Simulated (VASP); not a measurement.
Runs of VASP 6.6.1 on BaS. The structure is that of space group Pm-3m (No. 221), or close to it. The cells are those of the table. 

| level | cell | k mesh | smearing | grid for exact exchange (PRECFOCK) | share of exact exchange | screening parameter | gap on the mesh (eV) | pressure (GPa) |
| --- | --- | --- | --- | --- | --- | --- | --- | --- |
| PBE | a = 3.986, b = 3.834, c = 3.834 Å, 2 atoms | 6 × 6 × 6 | fermi-dirac 0.02 eV | - | - | - | 1.37 | -0.6 |
| HSE06 | a = 3.720 Å, 2 atoms | 4 × 4 × 4 | gaussian 0.01 eV | Normal | 0.25 | 0.2079 1/Å | 2.17 | 6.0 |
| HSE06 | a = 3.986, b = 3.834, c = 3.834 Å, 2 atoms | 4 × 4 × 4 | gaussian 0.01 eV | Normal | 0.25 | 0.2079 1/Å | 2.25 | -1.3 |
| r2SCAN | a = 3.720 Å, 2 atoms | 6 × 6 × 6 | gaussian 0.01 eV | - | - | - | (a) | (b) |
| PBE | a = 3.720 Å, 2 atoms | 6 × 6 × 6 | fermi-dirac 0.02 eV | - | - | - | (c) | 6.7 |

Alike in all rows: task single point; potentials or basis VASP PAW PBE potentials, release 64 (Ba_sv, S); no spin polarisation; cutoff (eV) 520.

**Question.** Fill in the values left out.

**Answer.** (a) 1.65; (b) 6.9; (c) 1.27.

Caveats: some runs use coarse meshes; the structure was generated, so it needn't be the stable form of BaS; spin-orbit coupling is left out, which moves the levels of the heavy elements; the PAW data sets were made with another functional, which shifts forces and pressure a little (at least some runs); the cell stands under pressure (at least some runs).

A k mesh can miss the band edges, and the runs leave out spin-orbit coupling on Ba.

Wall time of the runs with 2 atoms in the input: PBE single point (2 runs), 7.2 to 18 s each; r2SCAN single point, 30 s; HSE06 single point (2 runs), 3.4 to 7 min each. They ran on one MPI rank of Intel Xeon Platinum 8488C (Sapphire Rapids). Launch command: `mpirun -np 1 vasp_std > vasp.out`. Each time covers all that its run computed. The hosts were shared, so the times are rough.
